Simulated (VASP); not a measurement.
# ZnO (Cm) in VASP: further runs

ZnO is run at these levels: PBE; tasks: single point.

All numbers are computed with VASP 6.6.1; they aren't measurements. Logs are shortened: lines on timing, memory, paths and dates and some standing lists are left out, and cuts for length are marked.

## 1. The cell of the first run

The structure is monoclinic, space group Cm (No. 8). The conventional cell has a = 5.628 Å, b = 3.249 Å, c = 5.204 Å, α = 90.00°, β = 90.00°, γ = 90.00°. Zn (site symmetry m) has 4 O at 1.92 to 2.00 Å within 2.6 Å. Zn (site symmetry m) has 4 O at 1.95 to 2.01 Å within 2.6 Å. Within 2.6 Å of O (site symmetry m) lie 4 Zn at 1.95 to 2.01 Å. O (site symmetry m) has 4 Zn at 1.92 to 2.00 Å within 2.6 Å.

## 2. Single point, PBE

Input file INCAR:

```
SYSTEM = ZnO
PREC     = Accurate       ! precision mode
ENCUT    = 600            ! plane-wave cutoff, eV
EDIFF    = 1E-6           ! SCF threshold, eV
ISMEAR   = 0              ! smearing method
SIGMA    = 0.05           ! smearing width, eV
LREAL    = .False.        ! projectors in reciprocal space
LASPH    = .True.         ! aspherical terms in the spheres
NELM     = 120            ! most SCF steps
ALGO     = Normal         ! electronic algorithm
ISIF     = 2              ! what is computed and relaxed
LWAVE    = .False.        ! write WAVECAR
LCHARG   = .False.        ! write CHGCAR
GGA      = PE             ! functional
NBANDS   = 26             ! bands
GGA_COMPAT= .False.
```

Input file KPOINTS:

```
regular mesh
0
Gamma
  12 12 6
  0 0 0
```

Input file POSCAR:

```
ZnO
1.0
    3.2493987239      0.0000000000      0.0000000000
   -1.6246993619      2.8140618419      0.0000000000
    0.0000000000      0.0000000000      5.2038000000
Zn O
2 2
Direct
    0.3164455672      0.6582227836     -0.0029866014
    0.6497789005      0.3248894502      0.4970133986
    0.3333333333      0.6666666667      0.3821000000
    0.6666666667      0.3333333333      0.8821000000
```

Potentials or basis: VASP PAW PBE potentials, release 64 (Zn, O).

Launch:

```sh
cat potpaw_PBE.64/Zn/POTCAR potpaw_PBE.64/O/POTCAR > POTCAR
mpirun -np 1 vasp_std > vasp.out
```

OUTCAR:

```text
SYSTEM = ZnO
   PREC = Accurate
   ENCUT = 600
   EDIFF = 1E-6
   ISMEAR = 0
   LREAL = .False.
   LASPH = .True.
   NELM = 120
   ISIF = 2
   GGA = PE

 ion  position               nearest neighbor table
   1  0.316  0.658  0.997-   4 1.92   4 1.99   4 1.99   3 2.00
   2  0.650  0.325  0.497-   3 1.95   3 1.95   4 2.00   3 2.01
   3  0.333  0.667  0.382-   2 1.95   2 1.95   1 2.00   2 2.01
   4  0.667  0.333  0.882-   1 1.92   1 1.99   1 1.99   2 2.00

  LATTYP: Found a hexagonal cell.
 ALAT       =     3.2493987239
 C/A-ratio  =     1.6014655148

  Lattice vectors:

 A1 = (   3.2493987239,   0.0000000000,   0.0000000000)
 A2 = (  -1.6246993619,   2.8140618419,   0.0000000000)
 A3 = (   0.0000000000,   0.0000000000,   5.2038000000)

Analysis of symmetry for initial positions (statically):
=====================================================================
 Subroutine PRICEL returns:
 Original cell was already a primitive cell.

 Routine SETGRP: Setting up the symmetry group for a
 hexagonal supercell.

 Subroutine GETGRP returns: Found  2 space group operations
 (whereof  2 operations were pure point group operations)
 out of a pool of 24 trial point group operations.

The static configuration has the point symmetry C_1h.

Analysis of symmetry for dynamics (positions and initial velocities):
=====================================================================
 Subroutine PRICEL returns:
 Original cell was already a primitive cell.

 Routine SETGRP: Setting up the symmetry group for a
 hexagonal supercell.

 Subroutine GETGRP returns: Found  2 space group operations
 (whereof  2 operations were pure point group operations)
 out of a pool of 24 trial point group operations.

The dynamic configuration has the point symmetry C_1h.

 Subroutine INISYM returns: Found  2 space group operations
 (whereof  2 operations are pure point group operations),
 and found     1 'primitive' translations

----------------------------------------------------------------------------------------

                                     Primitive cell

  volume of cell :      47.5836

  direct lattice vectors                    reciprocal lattice vectors
     3.249398724  0.000000000  0.000000000     0.307749244  0.177679109  0.000000000
    -1.624699362  2.814061842  0.000000000     0.000000000  0.355358217  0.000000000
     0.000000000  0.000000000  5.203800000     0.000000000  0.000000000  0.192167262

  length of vectors
     3.249398724  3.249398724  5.203800000     0.355358217  0.355358217  0.192167262

  position of ions in fractional coordinates (direct lattice)
     0.316445567  0.658222784  0.997013399
     0.649778901  0.324889450  0.497013399
     0.333333333  0.666666667  0.382100000
     0.666666667  0.333333333  0.882100000

  ion indices of the primitive-cell ions
   primitive index   ion index
                 1           1
                 2           2
                 3           3
                 4           4

----------------------------------------------------------------------------------------

 KPOINTS: regular mesh

Automatic generation of k-mesh.
 Grid dimensions read from file:
 generate k-points for:   12   12    6

 Generating k-lattice:

  Cartesian coordinates                     Fractional coordinates (reciprocal lattice)
     0.025645770  0.014806592  0.000000000     0.083333333  0.000000000  0.000000000
     0.000000000  0.029613185  0.000000000     0.000000000  0.083333333  0.000000000
     0.000000000  0.000000000  0.032027877     0.000000000  0.000000000  0.166666667

  Length of vectors
     0.029613185  0.029613185  0.032027877

  Shift w.r.t. Gamma in fractional coordinates (k-lattice)
     0.000000000  0.000000000  0.000000000

 Subroutine IBZKPT returns following result:
 ===========================================

 Found    242 irreducible k-points:

 Following reciprocal coordinates:
            Coordinates               Weight
  0.000000  0.000000  0.000000      1.000000
  0.083333  0.000000  0.000000      2.000000
  0.000000  0.083333  0.000000      4.000000
  0.166667  0.000000  0.000000      2.000000
  0.000000  0.166667  0.000000      4.000000
  0.250000  0.000000  0.000000      2.000000
[... 16 lines left out ...]
 -0.083333  0.416667  0.000000      4.000000
 -0.416667  0.333333  0.000000      4.000000
 [... further k-points ...]
   k-points           NKPTS =    242   k-points in BZ     NKDIM =    242   number of bands    NBANDS=     26
   number of dos      NEDOS =    301   number of ions     NIONS =      4
   total plane-waves  NPLWV =  32928
   dimension x,y,z NGX =    28 NGY =   28 NGZ =   42
   dimension x,y,z NGXF=    56 NGYF=   56 NGZF=   84
   ions per type =               2   2
   NGX,Y,Z   is equivalent  to a cutoff of  14.33, 14.33, 13.42 a.u.
   NGXF,Y,Z  is equivalent  to a cutoff of  28.65, 28.65, 26.84 a.u.
 SYSTEM =  ZnO
   PREC   = accura    normal or accurate (medium, high low for compatibility)
   ISTART =      0    job   : 0-new  1-cont  2-samecut
   ICHARG =      2    charge: 1-file 2-atom 10-const
   ISPIN  =      1    spin polarized calculation?
   LNONCOLLINEAR =      F non collinear calculations
   LSORBIT =      F    spin-orbit coupling
   LASPH  =      T    aspherical Exc in radial PAW
   ENCUT  =  600.0 eV  44.10 Ry    6.64 a.u.   6.49  6.49 10.39*2*pi/ulx,y,z
   NELM   =    120;   NELMIN=  2; NELMDL= -5     # of ELM steps
   EDIFF  = 0.1E-05   stopping-criterion for ELM
   LREAL  =      F    real-space projection
   EDIFFG = 0.1E-04   stopping-criterion for IOM
   NSW    =      0    number of steps for IOM
   IBRION =     -1    ionic relax: 0-MD 1-quasi-New 2-CG
   NFREE  =      0    steps in history (QN), initial steepest desc. (CG)
   ISIF   =      2    stress and relaxation
   ISYM   =      2    0-nonsym 1-usesym 2-fastsym
   POTIM  = 0.5000    time-step for ionic-motion
   TEBEG  =    0.0;   TEEND  =   0.0 temperature during run
   PSTRESS=    0.0 pullay stress
   NELECT =      36.0000    total number of electrons
   NUPDOWN=      -1.0000    fix difference up-down
   EMIN   =  10.00;   EMAX   =-10.00  energy-range for DOS
   EFERMI =   0.00;   METHOD = LEGACY
   ISMEAR =     0;   SIGMA  =   0.05  broadening in eV -4-tet -1-fermi 0-gaus
   EFERMI_NEDOS =   21; number of points for ismear=-14 and -15
   IALGO  =     38    algorithm
   IMIX   =      4    mixing-type and parameters
     AMIX     =   0.40;   BMIX     =  1.00
     AMIX_MAG =   1.60;   BMIX_MAG =  1.00
  volume/ion in A,a.u.               =      11.90        80.28
  Fermi-wavevector in a.u.,A,eV,Ry     =   1.491729  2.818959 30.276436  2.225255
  Thomas-Fermi vector in A             =   2.604347
   LORBIT       =      0    0 simple, 1 ext, 2 COOP (PROOUT), +10 PAW based schemes
   GGA     = PE    functional components
   LHFCALC =     F    Hartree Fock is set to
   AEXX    =    0.0000 exact exchange contribution
   IVDW    =     0    specifies the selected vdW correction
   LEPSILON=     F    determine dielectric tensor
   LRPA    =     F    only Hartree local field effects (RPA)
 non-spin polarized calculation
 Gauss-broadening in eV      SIGMA  =   0.05
  energy-cutoff  :      600.00
  volume of cell :       47.58
 maximum number of plane-waves:      1617
 NGX is ok and might be reduce to    28
   NGX = 13   NGY = 13   NGZ = 21

 number of electron      35.9999995 magnetization

 Free energy of the ion-electron system (eV)
  ---------------------------------------------------
  ext. energy  EPLUGINS =         0.00000000
  ---------------------------------------------------
  free energy    TOTEN  =       -17.80561321 eV

  energy without entropy =      -17.80561321  energy(sigma->0) =      -17.80561321

 E-fermi :   1.5025     XC(G=0): -10.9124

 val. band max:        1.2106472070   @ k =   0.0000   0.0000   0.0000
 cond. band min:       2.0103532578   @ k =   0.0000   0.0000   0.0000
 fundamental gap:      0.7997060508
 Fermi energy:         1.5024740180

 k-point     1 :       0.0000    0.0000    0.0000
  band No.  band energies     occupation
      1     -16.8924      2.00000
      2     -16.1659      2.00000
      3      -4.5447      2.00000
      4      -4.5301      2.00000
      5      -4.4261      2.00000
      6      -4.3740      2.00000
[... 18 lines left out ...]
     25      15.3296      0.00000
     26      15.3385      0.00000

 k-point     2 :       0.0833    0.0000    0.0000
  band No.  band energies     occupation
      1     -16.8540      2.00000
      2     -16.1488      2.00000
      3      -4.5790      2.00000
      4      -4.5065      2.00000
      5      -4.4092      2.00000
      6      -4.3550      2.00000
[... 18 lines left out ...]
     25      15.4097      0.00000
     26      15.4339      0.00000

 k-point     3 :       0.0000    0.0833    0.0000
  band No.  band energies     occupation
      1     -16.8540      2.00000
      2     -16.1488      2.00000
      3      -4.5757      2.00000
      4      -4.5165      2.00000
      5      -4.3848      2.00000
      6      -4.3563      2.00000
[... 18 lines left out ...]
     25      15.3950      0.00000
     26      15.4617      0.00000

 k-point     4 :       0.1667    0.0000    0.0000
  band No.  band energies     occupation
      1     -16.7460      2.00000
      2     -16.1035      2.00000
      3      -4.6736      2.00000
      4      -4.4436      2.00000
      5      -4.4071      2.00000
      6      -4.2899      2.00000
[... 18 lines left out ...]
     25      15.2372      0.00000
     26      15.5687      0.00000
[... 496 lines left out ...]
      1     -16.3211      2.00000
      2     -15.9843      2.00000
      3      -4.7620      2.00000
      4      -4.4617      2.00000
      5      -4.2819      2.00000
      6      -4.0127      2.00000
[... 18 lines left out ...]
     25      14.1403      0.00000
     26      15.4022      0.00000

 k-point    23 :      -0.0833    0.4167    0.0000
  band No.  band energies     occupation
      1     -16.3209      2.00000
      2     -15.9836      2.00000
      3      -4.7636      2.00000
      4      -4.4614      2.00000
      5      -4.2754      2.00000
      6      -4.0091      2.00000
[... 18 lines left out ...]
     25      14.1474      0.00000
     26      15.4180      0.00000

 k-point    24 :      -0.4167    0.3333    0.0000
  band No.  band energies     occupation
      1     -16.3209      2.00000
      2     -15.9838      2.00000
      3      -4.7641      2.00000
      4      -4.4647      2.00000
      5      -4.2692      2.00000
      6      -4.0126      2.00000
[... 18 lines left out ...]
     25      14.1457      0.00000
     26      15.4185      0.00000

 [... further k-points ...]
[... 5 lines left out ...]
  --------------------------------------------------------------------------------------
  -------------------------------------------------------------------------------------
  Total        1.9625934      1.9219734      1.5144208      0.0351780      0.2280392      0.3949747
  in kB       66.0820757     64.7143665     50.9917474      1.1844709      7.6782617     13.2991118
  external PRESSURE =      60.5960632 kB  Pullay stress =       0.0000000 kB

 VOLUME and BASIS-vectors are now :
 -----------------------------------------------------------------------------
  energy-cutoff  :      600.00
  volume of cell :       47.58
      direct lattice vectors                 reciprocal lattice vectors
     3.249398724  0.000000000  0.000000000     0.307749244  0.177679109  0.000000000
    -1.624699362  2.814061842  0.000000000     0.000000000  0.355358217  0.000000000
     0.000000000  0.000000000  5.203800000     0.000000000  0.000000000  0.192167262

 POSITION                                       TOTAL-FORCE (eV/Angst)
 -----------------------------------------------------------------------------------
     -0.04116      1.85228      5.18826         0.367692      0.212287      0.154825
      1.58354      0.91426      2.58636         0.299353      0.172831      0.151428
     -0.00000      1.87604      1.98837        -0.296701     -0.171301     -0.151746
      1.62470      0.93802      4.59027        -0.370343     -0.213818     -0.154507
 -----------------------------------------------------------------------------------
    total drift:                               -0.000093     -0.000052      0.002501

  FREE ENERGIE OF THE ION-ELECTRON SYSTEM (eV)
  ---------------------------------------------------
  free  energy   TOTEN  =       -17.8056132120 eV

  energy  without entropy=      -17.8056132120  energy(sigma->0) =      -17.80561321
```

Wall time 8.1 min (1 thread of Oxide Virtual Turin-like, shared host); peak memory 0.37 GiB.

What came out:

| Property | Result |
| --- | --- |
| Free energy | -17.8056 eV |
| Pressure | 6.1 GPa |
| Largest force | 0.455 eV/Å |
| Band gap on the k mesh | 0.80 eV |

Forces in eV/Å, atoms in the order of the input:
```
Zn   0.368  0.212  0.155
Zn   0.299  0.173  0.151
O   -0.297 -0.171 -0.152
O   -0.370 -0.214 -0.155
```

Stress tensor (GPa, compression positive):
```
6.61 0.12 1.33
0.12 6.47 0.77
1.33 0.77 5.10
```

Caveat: the cell differs from its parent crystal (all Zn atoms moved +0.050 Å, as atom 1 towards its neighbour atom 4 (O) at 1.974 Å); the cell stands under pressure; semilocal functionals underestimate gaps, and a narrow one can read as zero.

## 3. Single point, PBE

Input file INCAR:

```
  ALGO = Normal
  EDIFF = 1E-6
  ENCUT = 600
  GGA = PE
  GGA_COMPAT = False
  ISIF = 2
  ISMEAR = 0
  LASPH = True
  LCHARG = False
  LREAL = False
  LWAVE = False
  NBANDS = 26
  NELM = 120
  PREC = Accurate
  SIGMA = 0.05
```

Input file KPOINTS:

```
k-points
0
Gamma
  12 12 6
```

POSCAR: that of step 2 with these lines changed.

```diff
@@ -8,4 +8,4 @@
 Direct
-    0.3164455672      0.6582227836     -0.0029866014
-    0.6497789005      0.3248894502      0.4970133986
+    0.3417772164      0.6708886082      0.0014933007
+    0.6751105498      0.3375552749      0.5014933007
     0.3333333333      0.6666666667      0.3821000000
```

Potentials or basis: VASP PAW PBE potentials, release 64 (Zn, O).

Launch:

```sh
cat potpaw_PBE.64/Zn/POTCAR potpaw_PBE.64/O/POTCAR > POTCAR
mpirun -np 1 vasp_std > vasp.out
```

OUTCAR:

```text
EDIFF = 1E-6
   ENCUT = 600
   GGA = PE
   ISIF = 2
   ISMEAR = 0
   LASPH = True
   LREAL = False
   NELM = 120
   PREC = Accurate

 ion  position               nearest neighbor table
   1  0.342  0.671  0.001-   4 1.97   4 1.97   3 1.98   4 2.00
   2  0.675  0.338  0.501-   3 1.95   4 1.98   3 1.99   3 1.99
   3  0.333  0.667  0.382-   2 1.95   1 1.98   2 1.99   2 1.99
   4  0.667  0.333  0.882-   1 1.97   1 1.97   2 1.98   1 2.00

  LATTYP: Found a hexagonal cell.
[... 888 lines left out ...]
     25      14.0830      0.00000
     26      15.3977      0.00000

 [... further k-points ...]
[... 5 lines left out ...]
  --------------------------------------------------------------------------------------
  -------------------------------------------------------------------------------------
  Total        1.6630036      1.6536293      1.9426344      0.0081184     -0.1144511     -0.1982346
  in kB       55.9946497     55.6790100     65.4100396      0.2733520     -3.8536596     -6.6747171
  external PRESSURE =      59.0278998 kB  Pullay stress =       0.0000000 kB

 VOLUME and BASIS-vectors are now :
 -----------------------------------------------------------------------------
  energy-cutoff  :      600.00
  volume of cell :       47.58
      direct lattice vectors                 reciprocal lattice vectors
     3.249398724  0.000000000  0.000000000     0.307749244  0.177679109  0.000000000
    -1.624699362  2.814061842  0.000000000     0.000000000  0.355358217  0.000000000
     0.000000000  0.000000000  5.203800000     0.000000000  0.000000000  0.192167262

 POSITION                                       TOTAL-FORCE (eV/Angst)
 -----------------------------------------------------------------------------------
      0.02058      1.88792      0.00777        -0.147500     -0.085159     -0.013964
      1.64528      0.94990      2.60967        -0.163872     -0.094611     -0.013965
     -0.00000      1.87604      1.98837         0.164377      0.094903      0.013794
      1.62470      0.93802      4.59027         0.146994      0.084867      0.014135
 -----------------------------------------------------------------------------------
    total drift:                               -0.000176     -0.000104     -0.002209

  FREE ENERGIE OF THE ION-ELECTRON SYSTEM (eV)
  ---------------------------------------------------
  free  energy   TOTEN  =       -17.8222304278 eV

  energy  without entropy=      -17.8222304278  energy(sigma->0) =      -17.82223043
```

Run time: 7.8 min. Hardware: 1 thread of Oxide Virtual Turin-like, shared host; peak memory 0.37 GiB.

Results:

```
Free energy            : -17.8222 eV
Pressure               : 5.9 GPa
Largest force          : 0.190 eV/Å
Band gap on the k mesh : 0.79 eV
```

Forces in eV/Å, atoms in the order of the input:
```
Zn  -0.147 -0.085 -0.014
Zn  -0.164 -0.095 -0.014
O    0.164  0.095  0.014
O    0.147  0.085  0.014
```

Stress tensor (GPa, compression positive):
```
 5.60  0.03 -0.67
 0.03  5.57 -0.39
-0.67 -0.39  6.54
```

Caveat: the cell differs from its parent crystal (all Zn atoms moved -0.025 Å, as atom 1 towards its neighbour atom 4 (O) at 1.974 Å); the cell stands under pressure; semilocal functionals underestimate gaps, and a narrow one can read as zero.

[end of part 1 of 2]
